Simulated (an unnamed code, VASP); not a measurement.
**GaN: VASP beside the unnamed code**

```
Ga N
1.0
     9.56700    0.00000    0.00000
     0.00000   10.37000    0.00000
     0.00000    0.00000   21.94410
Ga N
36 36
Direct
  0.16667 0.00000 0.11393
  0.00000 0.25000 0.15588
  0.00000 0.00621 0.24157
  0.16667 0.25705 0.28128
  0.16668 0.00419 0.37118
  0.00001 0.27100 0.39732
  0.16667 0.50000 0.11393
  0.00000 0.75000 0.15588
  0.00001 0.50621 0.24156
  0.16666 0.75703 0.28128
  0.16666 0.50420 0.37119
  0.99999 0.77109 0.39734
  0.50000 0.00000 0.11393
  0.33333 0.25000 0.15588
  0.33334 0.00621 0.24157
  0.50000 0.25703 0.28128
  0.50001 0.00420 0.37119
  0.33334 0.27104 0.39732
  0.50000 0.50000 0.11393
  0.33333 0.75000 0.15588
  0.33333 0.50621 0.24156
  0.50000 0.75704 0.28128
  0.50000 0.50420 0.37118
  0.33334 0.77105 0.39732
  0.83333 0.00000 0.11393
  0.66667 0.25000 0.15588
  0.66667 0.00621 0.24157
  0.83333 0.25704 0.28128
  0.83332 0.00420 0.37119
  0.66668 0.27108 0.39732
  0.83333 0.50000 0.11393
  0.66667 0.75000 0.15588
  0.66667 0.50621 0.24156
  0.83334 0.75703 0.28128
  0.83336 0.50419 0.37118
  0.66667 0.77102 0.39732
  0.16667 0.18850 0.11393
  0.00000 0.43850 0.15588
  0.00000 0.19331 0.24269
  0.16667 0.44460 0.28222
  0.16668 0.19184 0.36865
  0.00001 0.44520 0.40854
  0.16667 0.68850 0.11393
  0.00000 0.93850 0.15588
  0.00000 0.69331 0.24268
  0.16667 0.94457 0.28222
  0.16665 0.69186 0.36867
  0.00000 0.94530 0.40856
  0.50000 0.18850 0.11393
  0.33333 0.43850 0.15588
  0.33333 0.19331 0.24269
  0.50001 0.44458 0.28222
  0.50002 0.19186 0.36866
  0.33334 0.44523 0.40853
  0.50000 0.68850 0.11393
  0.33333 0.93850 0.15588
  0.33333 0.69331 0.24269
  0.50001 0.94459 0.28222
  0.49999 0.69185 0.36865
  0.33335 0.94525 0.40855
  0.83333 0.18850 0.11393
  0.66667 0.43850 0.15588
  0.66667 0.19331 0.24268
  0.83334 0.44459 0.28222
  0.83332 0.19185 0.36865
  0.66667 0.44528 0.40854
  0.83333 0.68850 0.11393
  0.66667 0.93850 0.15588
  0.66667 0.69331 0.24269
  0.83334 0.94458 0.28222
  0.83335 0.69185 0.36866
  0.66667 0.94521 0.40854
```

Alike in both runs: task single point; functional LDA; k mesh 1 × 1 × 1; occupations gaussian, width 0.03 eV; no spin polarisation.

|  | VASP | unnamed code |
| --- | --- | --- |
| version | VASP 6.6.1 | unnamed code |
| potentials or method | VASP PAW LDA potentials, release 64 (Ga_d, N) | scalar-relativistic, plane waves, PAW |
| plane-wave cutoff (eV) | 520 | 420 |
| valence electrons in the cell | 648 | 648 |

|  | VASP | unnamed code | unnamed code less VASP |
| --- | --- | --- | --- |
| rms of the force components (eV/Å) | 0.599 | 0.611 | +0.0126 |

LDA's correlation is that of Perdew and Zunger in VASP and of Perdew and Wang (1992) in the unnamed code. The unnamed code's warnings: near symmetry operation missed by atoms.

Run times:

- unnamed code: 6.3 s of wall time on 8 threads of an Intel Xeon 6975P-C (Granite Rapids), started by `dft run input.yaml --threads 8 --pin off --max-ram 15360MiB --backend cpu --events-out ev --progress --plain --runs-dir out`.

Each time is that of a single run on a shared host, so it is rough. A time includes anything else that the run computed. The unnamed code was a development build.
